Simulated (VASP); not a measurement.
**RaH2: single point with PBEsol**

RaH2:

```xyz
3
Lattice="0.0000 3.2281 3.2281 3.2281 0.0000 3.2281 3.2281 3.2281 0.0000" Properties=species:S:1:pos:R:3 pbc="T T T"
Ra    0.0000    0.0000    0.0000
H     1.6141    1.6141    1.6141
H     4.8422    4.8422    4.8422
```

```yaml
Program: VASP 6.6.1
Task: single point
Functional: PBEsol
Potentials_or_basis: VASP PAW PBE potentials, release 64 (Ra_sv, H)
Cutoff: 500 eV
k_mesh: 6 × 6 × 6
Occupations: gaussian, width 0.05 eV
Spin: no spin polarisation
```

```
Pressure               : -0.1 GPa
Band gap on the k mesh : 1.34 eV (least direct gap 1.48 eV)
```

Levels at points of the mesh, in eV from the valence-band top:
| k point | band 3 | band 4 | band 5 | band 6 | band 7 | band 8 | band 9 | band 10 |
| --- | --- | --- | --- | --- | --- | --- | --- | --- |
| (0.00, 0.00, 0.00) | -9.84 | -9.84 | -3.49 | 0.00 | 3.91 | 3.91 | 3.91 | 6.24 |
| (0.50, 0.00, 0.00) | -9.93 | -9.93 | -2.25 | -0.15 | 3.93 | 3.93 | 4.92 | 7.11 |
| (0.50, 0.50, 0.00) | -10.08 | -10.08 | -1.70 | -0.15 | 1.34 | 6.82 | 6.82 | 7.89 |

Wall time 28 s on 1 thread of Intel(R) Xeon(R) Platinum 8488C (Sapphire Rapids) (shared host), peak memory 0.21 GiB.

Caveat: the PAW data sets were made with another functional, which shifts forces and pressure a little; spin-orbit coupling is left out, which moves the levels of the heavy elements. A k mesh can miss the band edges.
